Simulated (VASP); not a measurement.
# Si5Cl in VASP: single point with PBEsol

Aim: the single point of Si5Cl with PBEsol.

Everything below comes from runs of VASP 6.6.1. Logs are shortened: lines on timing, memory, paths and dates and some standing lists are left out, and cuts for length are marked.

## 1. The cell of the first run

The cell holds a slab with vacuum, 12 atoms: a = 3.842 Å, b = 3.842 Å, c = 31.493 Å, α = 90.00°, β = 90.00°, γ = 120.00°.

## 2. Single point, PBEsol

File INCAR:

```
SYSTEM = Si5Cl
PREC = Accurate ; ENCUT = 400
EDIFF = 1E-6 ; ISMEAR = 0
SIGMA = 0.03 ; LREAL = .FALSE.
LASPH = .TRUE. ; NELM = 120
ALGO = Normal ; ISIF = 2
LWAVE = .FALSE. ; LCHARG = .FALSE.
LDIPOL = .TRUE. ; IDIPOL = 3
DIPOL = 0.5 0.5 0.500 ; GGA = PS
NBANDS = 39 ; GGA_COMPAT = .FALSE.
NELMDL = -8
```

File KPOINTS:

```
regular mesh
0
G
  9 9 1
  0 0 0
```

File POSCAR:

```
Si5Cl
1.0
    3.8421905200     -0.0000000288      0.0000000000
   -1.9210952350      3.3274346109      0.0000000000
    0.0000000000      0.0000000000     31.4927872504
Si Cl
10 2
Direct
    0.0000000000      0.0000000000      0.2888470479
    0.6666666667      0.3333333333      0.3132276810
    0.6666666667      0.3333333333      0.3879993669
    0.3333333333      0.6666666667      0.4129010690
    0.3333333333      0.6666666667      0.4875662643
    0.0000000000      0.0000000000      0.5124341941
    0.0000000000      0.0000000000      0.5870994721
    0.6666666667      0.3333333333      0.6120011217
    0.6666666667      0.3333333333      0.6867729629
    0.3333333333      0.6666666667      0.7111535405
    0.3333333333      0.6666666667      0.7767199316
    0.0000000000      0.0000000000      0.2232805197
```

Potentials or basis: VASP PAW PBE potentials, release 64 (Si, Cl).

Run with:

```bash
$ cat potpaw_PBE.64/Si/POTCAR potpaw_PBE.64/Cl/POTCAR > POTCAR
$ mpirun -np 1 vasp_std > vasp.out
```

OUTCAR:

```text
SYSTEM = Si5Cl
   PREC = Accurate
   ENCUT = 400
   EDIFF = 1E-6
   ISMEAR = 0
   LREAL = .FALSE.
   LASPH = .TRUE.
   NELM = 120
   ISIF = 2
   GGA = PS
   NELMDL = -8

 ion  position               nearest neighbor table
   1  0.000  0.000  0.289-  12 2.06   2 2.35   2 2.35   2 2.35
   2  0.667  0.333  0.313-   1 2.35   1 2.35   1 2.35   3 2.35
   3  0.667  0.333  0.388-   4 2.35   4 2.35   4 2.35   2 2.35
   4  0.333  0.667  0.413-   5 2.35   3 2.35   3 2.35   3 2.35
   5  0.333  0.667  0.488-   4 2.35   6 2.35   6 2.35   6 2.35
   6  0.000  0.000  0.512-   7 2.35   5 2.35   5 2.35   5 2.35
   7  0.000  0.000  0.587-   6 2.35   8 2.35   8 2.35   8 2.35
   8  0.667  0.333  0.612-   7 2.35   7 2.35   7 2.35   9 2.35
   9  0.667  0.333  0.687-  10 2.35  10 2.35  10 2.35   8 2.35
  10  0.333  0.667  0.711-  11 2.06   9 2.35   9 2.35   9 2.35
  11  0.333  0.667  0.777-  10 2.06
  12  0.000  0.000  0.223-   1 2.06

  LATTYP: Found a hexagonal cell.
 ALAT       =     3.8421905200
 C/A-ratio  =     8.1965709630

  Lattice vectors:

 A1 = (   3.8421905200,  -0.0000000288,   0.0000000000)
 A2 = (  -1.9210952350,   3.3274346109,   0.0000000000)
 A3 = (   0.0000000000,   0.0000000000,  31.4927872504)

Analysis of symmetry for initial positions (statically):
=====================================================================
 Subroutine PRICEL returns:
 Original cell was already a primitive cell.

 Routine SETGRP: Setting up the symmetry group for a
 hexagonal supercell.

 Subroutine GETGRP returns: Found 12 space group operations
 (whereof  6 operations were pure point group operations)
 out of a pool of 24 trial point group operations.

The static configuration has the point symmetry C_3v.
 The point group associated with its full space group is D_3d.

Analysis of symmetry for dynamics (positions and initial velocities):
=====================================================================
 Subroutine PRICEL returns:
 Original cell was already a primitive cell.

 Routine SETGRP: Setting up the symmetry group for a
 hexagonal supercell.

 Subroutine GETGRP returns: Found 12 space group operations
 (whereof  6 operations were pure point group operations)
 out of a pool of 24 trial point group operations.

The dynamic configuration has the point symmetry C_3v.
 The point group associated with its full space group is D_3d.

 Subroutine INISYM returns: Found 12 space group operations
 (whereof  6 operations are pure point group operations),
 and found     1 'primitive' translations
[... 119 lines left out ...]
   IALGO  =     38    algorithm
   IMIX   =      4    mixing-type and parameters
     AMIX     =   0.40;   BMIX     =  1.00
     AMIX_MAG =   1.60;   BMIX_MAG =  1.00
  volume/ion in A,a.u.               =      33.55       226.42
  Fermi-wavevector in a.u.,A,eV,Ry     =   0.837991  1.583574  9.554414  0.702230
  Thomas-Fermi vector in A             =   1.951972
   LORBIT       =      0    0 simple, 1 ext, 2 COOP (PROOUT), +10 PAW based schemes
   GGA     = PS    functional components
   LHFCALC =     F    Hartree Fock is set to
   AEXX    =    0.0000 exact exchange contribution
   IVDW    =     0    specifies the selected vdW correction
   LEPSILON=     F    determine dielectric tensor
   LRPA    =     F    only Hartree local field effects (RPA)
 non-spin polarized calculation
 Gauss-broadening in eV      SIGMA  =   0.03
  energy-cutoff  :      400.00
  volume of cell :      402.62
 maximum number of plane-waves:      7337
 NGX is ok and might be reduce to    28
   NGX = 13   NGY = 13   NGZ =103

 number of electron      54.0000002 magnetization

 dipolmoment           0.000000      0.000000     -0.000064 electrons x Angstroem

 Free energy of the ion-electron system (eV)
  ---------------------------------------------------
  ext. energy  EPLUGINS =         0.00000000
  ---------------------------------------------------
  free energy    TOTEN  =       -64.14592830 eV

  energy without entropy =      -64.14592830  energy(sigma->0) =      -64.14592830

 E-fermi :   1.1181     XC(G=0):  -6.1095

 val. band max:        0.9275355593   @ k =   0.0000   0.0000   0.0000
 cond. band min:       1.6020517096   @ k =   0.4444  -0.0000   0.0000
 fundamental gap:      0.6745161502
 Fermi energy:         1.1181048029

 k-point     1 :       0.0000    0.0000    0.0000
  band No.  band energies     occupation
      1     -14.8804      2.00000
      2     -14.8794      2.00000
      3     -10.9277      2.00000
      4     -10.5692      2.00000
      5     -10.0212      2.00000
      6      -9.3936      2.00000
[... 493 lines left out ...]
     38       6.7003      0.00000
     39       6.7813      0.00000

------------------------ aborting loop because EDIFF is reached ----------------------------------------

 vacuum level on the upper side and lower side of the slab       (xc-potential included)        -0.184        -0.183

  FORCE on cell =-STRESS in cart. coord.  units (eV):
  Direction    XX          YY          ZZ          XY          YZ          ZX
  --------------------------------------------------------------------------------------
  -------------------------------------------------------------------------------------
  Total        0.6371562      0.6371562     -0.0197223      0.0000000      0.0000000     -0.0000000
  in kB        2.5354611      2.5354611     -0.0784817      0.0000000      0.0000000     -0.0000000
  external PRESSURE =       1.6641468 kB  Pullay stress =       0.0000000 kB

 VOLUME and BASIS-vectors are now :
 -----------------------------------------------------------------------------
  energy-cutoff  :      400.00
  volume of cell :      402.62
      direct lattice vectors                 reciprocal lattice vectors
     3.842190520 -0.000000029  0.000000000     0.260268198  0.150265912  0.000000000
    -1.921095235  3.327434611  0.000000000     0.000000002  0.300531827  0.000000000
     0.000000000  0.000000000 31.492787250     0.000000000  0.000000000  0.031753302

 POSITION                                       TOTAL-FORCE (eV/Angst)
 -----------------------------------------------------------------------------------
      0.00000      0.00000      9.09660        -0.000000     -0.000000     -0.031836
      1.92110      1.10914      9.86441         0.000000     -0.000000      0.003127
      1.92110      1.10914     12.21918        -0.000000      0.000000     -0.001569
      0.00000      2.21829     13.00341        -0.000000      0.000000      0.000025
      0.00000      2.21829     15.35482        -0.000000     -0.000000     -0.000085
      0.00000      0.00000     16.13798         0.000000      0.000000      0.000085
      0.00000      0.00000     18.48940         0.000000     -0.000000     -0.000025
      1.92110      1.10914     19.27362         0.000000     -0.000000      0.001569
      1.92110      1.10914     21.62839        -0.000000      0.000000     -0.003127
      0.00000      2.21829     22.39621         0.000000      0.000000      0.031836
      0.00000      2.21829     24.46108        -0.000000     -0.000000     -0.020100
      0.00000      0.00000      7.03173         0.000000     -0.000000      0.020100
 -----------------------------------------------------------------------------------
    total drift:                                0.000000     -0.000000     -0.002932

  FREE ENERGIE OF THE ION-ELECTRON SYSTEM (eV)
  ---------------------------------------------------
  free  energy   TOTEN  =       -64.1459282957 eV

  energy  without entropy=      -64.1459282957  energy(sigma->0) =      -64.14592830

 vacuum level on the upper side and lower side of the slab         6.379         6.379
```

OSZICAR:

```text
N       E                     dE             d eps       ncg     rms          rms(c)
DAV:   1     0.225697922754E+03    0.22570E+03   -0.17172E+04   936   0.883E+02
DAV:   2    -0.375541912417E+02   -0.26325E+03   -0.25307E+03  1268   0.178E+02
DAV:   3    -0.643900530097E+02   -0.26836E+02   -0.26237E+02  1117   0.554E+01
[... 20 lines left out ...]
DAV:  24    -0.641459111119E+02   -0.13810E-04   -0.48929E-07   727   0.243E-03    0.584E-03
DAV:  25    -0.641459168713E+02   -0.57593E-05   -0.33848E-07   719   0.263E-03    0.210E-03
DAV:  26    -0.641459196746E+02   -0.28034E-05   -0.13978E-07   660   0.155E-03    0.125E-03
DAV:  27    -0.641459278548E+02   -0.81802E-05   -0.30406E-07   778   0.179E-03    0.538E-04
DAV:  28    -0.641459282957E+02   -0.44089E-06   -0.80424E-08   659   0.945E-04
   1 F= -.64145928E+02 E0= -.64145928E+02  d E =-.124887E-20
```

Run time: 6.7 min. Hardware: 1 thread of Intel Xeon (Emerald Rapids), shared host; peak memory 0.45 GiB.

What came out:

```
Free energy            : -64.1459 eV
Largest force          : 0.032 eV/Å
Band gap on the k mesh : 0.67 eV (least direct gap 1.48 eV)
```

Forces on the atoms (eV/Å):
```
Si   0.000  0.000 -0.032
Si   0.000  0.000  0.003
Si   0.000  0.000 -0.002
Si   0.000  0.000  0.000
Si   0.000  0.000  0.000
Si   0.000  0.000  0.000
Si   0.000  0.000  0.000
Si   0.000  0.000  0.002
Si   0.000  0.000 -0.003
Si   0.000  0.000  0.032
Cl   0.000  0.000 -0.020
Cl   0.000  0.000  0.020
```

Levels at points of the mesh, in eV from the valence-band top:
```csv
k point,band 25,band 26,band 27,band 28,band 29,band 30
"(0.00, 0.00, 0.00)",-0.18,0.00,0.00,1.48,1.61,1.77
```

Caveat: the PAW data sets were made with another functional, which shifts forces and pressure a little.
